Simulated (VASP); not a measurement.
# BeTeS4 (F222) in VASP: single point with PBE

Aim: the single point of BeTeS4 with PBE.

Program: VASP 6.6.1. These are calculated values, not measurements. Logs are shortened: lines on timing, memory, paths and dates and some standing lists are left out, and cuts for length are marked.

### Step 1. The cell of the first run

It takes space group F222 (No. 22, orthorhombic). Conventional cell: a = 6.474 Å, b = 7.267 Å, c = 10.295 Å, α = 90.00°, β = 90.00°, γ = 90.00°. Within 3.4 Å of Be (site symmetry 222) lie 8 S at 2.54 to 3.15 Å and 2 Te at 3.24 Å. Within 3.4 Å of Te (site symmetry 222) lie 8 S at 2.54 to 3.15 Å and 2 Be at 3.24 Å. S (site symmetry 2) has 2 Be at 2.54 Å and 2 Te at 2.54 Å and 7 S at 3.22 to 3.66 Å within 3.7 Å. S (site symmetry 2) has 1 S at 1.98 Å within 2.6 Å.

The cell was generated, and may not be a known phase.

### Step 2. Single point, PBE

Input file INCAR:

```
SYSTEM = BeTeS4
PREC = Accurate
ENCUT = 600
EDIFF = 1E-6
ISMEAR = 0
SIGMA = 0.15
LREAL = .False.
LASPH = .True.
NELM = 120
ALGO = Normal
ISIF = 2
LWAVE = .False.
LCHARG = .False.
GGA = PE
NBANDS = 25
GGA_COMPAT = .False.
```

Input file KPOINTS:

```
Automatic mesh
0
Gamma
  3 3 3
  0 0 0
```

Input file POSCAR:

```
BeTeS4
1.0
    0.0000000000      3.6332521490      5.1475948752
    3.2371499713      0.0000000000      5.1475948752
    3.2371499713      3.6332521490      0.0000000000
Be Te S
1 1 4
Direct
    0.5000000000      0.5000000000      0.5000000000
    0.0000000000      0.0000000000      0.0000000000
    0.9278119360      0.9278119360      0.5721880640
    0.5721880640      0.5721880640      0.9278119360
    0.3860447586      0.1139552414      0.3860447586
    0.1139552414      0.3860447586      0.1139552414
```

Potentials or basis: VASP PAW PBE potentials, release 64 (Be, Te, S).

Launch:

```
$ cat potpaw_PBE.64/Be/POTCAR potpaw_PBE.64/Te/POTCAR potpaw_PBE.64/S/POTCAR > POTCAR
$ mpirun -np 1 vasp_std > vasp.out
```

OUTCAR:

```text
SYSTEM = BeTeS4
   PREC = Accurate
   ENCUT = 600
   EDIFF = 1E-6
   ISMEAR = 0
   LREAL = .False.
   LASPH = .True.
   NELM = 120
   ISIF = 2
   GGA = PE

 ion  position               nearest neighbor table
   1  0.500  0.500  0.500-   4 2.54   3 2.54   3 2.54   4 2.54
   2  0.000  0.000  0.000-   4 2.54   4 2.54   3 2.54   3 2.54   6 3.15   5 3.15   6 3.15   5 3.15

   3  0.928  0.928  0.572-   1 2.54   1 2.54   2 2.54   2 2.54
   4  0.572  0.572  0.928-   1 2.54   2 2.54   2 2.54   1 2.54
   5  0.386  0.114  0.386-   6 1.98   2 3.15   2 3.15
   6  0.114  0.386  0.114-   5 1.98   2 3.15   2 3.15

  LATTYP: Found a face centered orthorhombic cell.
 ALAT       =     6.4742999426
 B/A-ratio  =     1.1223613923
 C/A-ratio  =     1.5901626186

  Lattice vectors:

 A1 = (   0.0000000000,   3.6332521490,   5.1475948752)
 A2 = (   3.2371499713,   0.0000000000,   5.1475948752)
 A3 = (   3.2371499713,   3.6332521490,   0.0000000000)

Analysis of symmetry for initial positions (statically):
=====================================================================
 Subroutine PRICEL returns:
 Original cell was already a primitive cell.

 Routine SETGRP: Setting up the symmetry group for a
 face centered orthorhombic supercell.

 Subroutine GETGRP returns: Found  4 space group operations
 (whereof  4 operations were pure point group operations)
 out of a pool of  8 trial point group operations.

The static configuration has the point symmetry D_2 .

Analysis of symmetry for dynamics (positions and initial velocities):
=====================================================================
 Subroutine PRICEL returns:
 Original cell was already a primitive cell.

 Routine SETGRP: Setting up the symmetry group for a
 face centered orthorhombic supercell.

 Subroutine GETGRP returns: Found  4 space group operations
 (whereof  4 operations were pure point group operations)
 out of a pool of  8 trial point group operations.

The dynamic configuration has the point symmetry D_2 .

 Subroutine INISYM returns: Found  4 space group operations
 (whereof  4 operations are pure point group operations),
 and found     1 'primitive' translations

----------------------------------------------------------------------------------------

                                     Primitive cell

  volume of cell :     121.0857

[... 80 lines left out ...]
   LREAL  =      F    real-space projection
   EDIFFG = 0.1E-04   stopping-criterion for IOM
   NSW    =      0    number of steps for IOM
   IBRION =     -1    ionic relax: 0-MD 1-quasi-New 2-CG
   NFREE  =      0    steps in history (QN), initial steepest desc. (CG)
   ISIF   =      2    stress and relaxation
   ISYM   =      2    0-nonsym 1-usesym 2-fastsym
   POTIM  = 0.5000    time-step for ionic-motion
   TEBEG  =    0.0;   TEEND  =   0.0 temperature during run
   PSTRESS=    0.0 pullay stress
   NELECT =      32.0000    total number of electrons
   NUPDOWN=      -1.0000    fix difference up-down
   EMIN   =  10.00;   EMAX   =-10.00  energy-range for DOS
   EFERMI =   0.00;   METHOD = LEGACY
   ISMEAR =     0;   SIGMA  =   0.15  broadening in eV -4-tet -1-fermi 0-gaus
   EFERMI_NEDOS =   21; number of points for ismear=-14 and -15
   IALGO  =     38    algorithm
   IMIX   =      4    mixing-type and parameters
     AMIX     =   0.40;   BMIX     =  1.00
     AMIX_MAG =   1.60;   BMIX_MAG =  1.00
  volume/ion in A,a.u.               =      20.18       136.19
  Fermi-wavevector in a.u.,A,eV,Ry     =   1.050575  1.985300 15.016870  1.103709
  Thomas-Fermi vector in A             =   2.185584
   LORBIT       =      0    0 simple, 1 ext, 2 COOP (PROOUT), +10 PAW based schemes
   GGA     = PE    functional components
   LHFCALC =     F    Hartree Fock is set to
   AEXX    =    0.0000 exact exchange contribution
   IVDW    =     0    specifies the selected vdW correction
   LEPSILON=     F    determine dielectric tensor
   LRPA    =     F    only Hartree local field effects (RPA)
 non-spin polarized calculation
 Gauss-broadening in eV      SIGMA  =   0.15
  energy-cutoff  :      600.00
  volume of cell :      121.09
 maximum number of plane-waves:      4052
 NGX is ok and might be reduce to    50

 number of electron      32.0000001 magnetization

 Free energy of the ion-electron system (eV)
  ---------------------------------------------------
  ext. energy  EPLUGINS =         0.00000000
  ---------------------------------------------------
  free energy    TOTEN  =       -21.90414604 eV

  energy without entropy =      -21.86597577  energy(sigma->0) =      -21.88506091

 E-fermi :   5.5515     XC(G=0):  -9.6634

 val. band max:        5.5247378052   @ k =   0.0000   0.3333   0.3333
 cond. band min:       5.5577308732   @ k =   0.0000   0.0000   0.0000
 fundamental gap:      0.0329930680
 Fermi energy:         5.5514901712

 k-point     1 :       0.0000    0.0000    0.0000
  band No.  band energies     occupation
      1     -10.3906      2.00000
      2      -8.8684      2.00000
      3      -7.0093      2.00000
      4      -4.7225      2.00000
      5      -3.4993      2.00000
      6      -1.4230      2.00000
[... 213 lines left out ...]
     24      10.8738      0.00000
     25      12.5277      0.00000

------------------------ aborting loop because EDIFF is reached ----------------------------------------

  FORCE on cell =-STRESS in cart. coord.  units (eV):
  Direction    XX          YY          ZZ          XY          YZ          ZX
  --------------------------------------------------------------------------------------
  -------------------------------------------------------------------------------------
  Total        0.0686390     -0.4336994      0.0566323      0.0000000      0.0000000      0.0000000
  in kB        0.9082154     -5.7386095      0.7493451      0.0000000      0.0000000      0.0000000
  external PRESSURE =      -1.3603497 kB  Pullay stress =       0.0000000 kB

 VOLUME and BASIS-vectors are now :
 -----------------------------------------------------------------------------
  energy-cutoff  :      600.00
  volume of cell :      121.09
      direct lattice vectors                 reciprocal lattice vectors
     0.000000000  3.633252149  5.147594875    -0.154456854  0.137617754  0.097132741
     3.237149971  0.000000000  5.147594875     0.154456854 -0.137617754  0.097132741
     3.237149971  3.633252149  0.000000000     0.154456854  0.137617754 -0.097132741

 POSITION                                       TOTAL-FORCE (eV/Angst)
 -----------------------------------------------------------------------------------
      3.23715      3.63325      5.14759        -0.000000     -0.000000     -0.000000
      0.00000      0.00000      0.00000        -0.000000     -0.000000     -0.000000
      4.85572      5.44988      9.55200         0.000000      0.000000      0.007864
      4.85572      5.44988      5.89078         0.000000      0.000000     -0.007864
      1.61857      2.80520      2.57380        -0.000000     -0.205622      0.000000
      1.61857      0.82806      2.57380        -0.000000      0.205622      0.000000
 -----------------------------------------------------------------------------------
    total drift:                               -0.000000     -0.000000      0.000000

  FREE ENERGIE OF THE ION-ELECTRON SYSTEM (eV)
  ---------------------------------------------------
  free  energy   TOTEN  =       -21.9041460422 eV

  energy  without entropy=      -21.8659757689  energy(sigma->0) =      -21.88506091
```

OSZICAR:

```text
N       E                     dE             d eps       ncg     rms          rms(c)
DAV:   1     0.155433613438E+03    0.15543E+03   -0.14123E+04   400   0.121E+03
DAV:   2    -0.972113195333E+01   -0.16515E+03   -0.15310E+03   498   0.198E+02
DAV:   3    -0.225977607009E+02   -0.12877E+02   -0.12540E+02   536   0.612E+01
DAV:   4    -0.228594133988E+02   -0.26165E+00   -0.26064E+00   488   0.102E+01
DAV:   5    -0.228660016020E+02   -0.65882E-02   -0.65823E-02   544   0.160E+00    0.213E+01
DAV:   6    -0.218967550608E+02    0.96925E+00   -0.14162E+00   446   0.688E+00    0.122E+01
DAV:   7    -0.219031308347E+02   -0.63758E-02   -0.37749E-01   496   0.326E+00    0.821E+00
DAV:   8    -0.219073144579E+02   -0.41836E-02   -0.46195E-02   502   0.115E+00    0.247E+00
DAV:   9    -0.219039252710E+02    0.33892E-02   -0.80899E-03   520   0.640E-01    0.135E+00
DAV:  10    -0.219042306671E+02   -0.30540E-03   -0.36024E-03   431   0.307E-01    0.976E-01
DAV:  11    -0.219041272708E+02    0.10340E-03   -0.34691E-04   448   0.124E-01    0.637E-01
DAV:  12    -0.219041513928E+02   -0.24122E-04   -0.23576E-04   459   0.830E-02    0.553E-02
DAV:  13    -0.219041487792E+02    0.26136E-05   -0.14122E-05   536   0.180E-02    0.365E-02
DAV:  14    -0.219041463681E+02    0.24112E-05   -0.46244E-06   420   0.115E-02    0.167E-02
DAV:  15    -0.219041460422E+02    0.32583E-06   -0.21606E-06   263   0.775E-03
   1 F= -.21904146E+02 E0= -.21885061E+02  d E =-.381703E-01
```

It took 36 s on 1 thread of Intel Xeon (Emerald Rapids), shared host; peak memory 0.3 GiB.

What came out:

| Property | Result |
| --- | --- |
| Free energy | -21.9041 eV |
| Pressure | -0.1 GPa |
| Largest force | 0.206 eV/Å |
| Band gap on the k mesh | zero (bands 16 and 17 overlap by 0.23 eV) |

Forces in eV/Å, atoms in the order of the input:
```
Be   0.000  0.000  0.000
Te   0.000  0.000  0.000
S    0.000  0.000  0.008
S    0.000  0.000 -0.008
S    0.000 -0.206  0.000
S    0.000  0.206  0.000
```

Levels at points of the mesh, in eV from the Fermi level:
| k point | band 12 | band 13 | band 14 | band 15 | band 16 | band 17 | band 18 | band 19 | band 20 | band 21 |
| --- | --- | --- | --- | --- | --- | --- | --- | --- | --- | --- |
| (0.00, 0.00, 0.00) | -2.75 | -2.69 | -2.62 | -0.76 | 0.01 | 0.69 | 1.35 | 3.10 | 3.67 | 4.35 |

Caveat: the k points lie up to 0.48 Å⁻¹ apart; semilocal functionals underestimate gaps, and a narrow one can read as zero; spin-orbit coupling is left out, which moves the levels of the heavy elements.

The gap in the log of VASP goes by the Fermi energy; the results here count the filled bands.